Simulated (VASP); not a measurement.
BP, 2 atoms in the cell. It takes space group R3m (No. 160, trigonal). Conventional cell: a = 3.080 Å, b = 3.080 Å, c = 7.918 Å, α = 90.00°, β = 90.00°, γ = 120.00°. Within 2.5 Å of B (site symmetry 3m) lie 4 P at 1.90 to 1.96 Å. P (site symmetry 3m) has 4 B at 1.90 to 1.96 Å within 2.5 Å.  This cell differs from its parent crystal: epitaxial 111 strain -4.0%.

- Program: VASP 6.6.1
- Task: dielectric tensor
- Functional: r2SCAN
- Potentials or basis: VASP PAW PBE potentials, release 64 (B, P)
- Cutoff: 520 eV
- k mesh: 8 × 8 × 8
- Occupations: gaussian, width 0.01 eV
- Spin: no spin polarisation
- Dipole correction: no
- Further INCAR settings: ALGO = Normal; EDIFF = 1e-08

Potentials or basis: VASP PAW PBE potentials, release 64 (B, P).

Launch:

```sh
$ cat potpaw_PBE.64/B/POTCAR potpaw_PBE.64/P/POTCAR > POTCAR
$ mpirun -np 1 vasp_std > vasp.out
```

Hardware: 1 thread of Intel(R) Xeon(R) 6975P-C (Granite Rapids) (shared host).

Task: Estimate the wall time of this run.

Result: Run time: 6.4 min on 1 thread of Intel(R) Xeon(R) 6975P-C (Granite Rapids) (shared host), peak memory 0.24 GiB. Counts: scf iterations 73, k points 65.
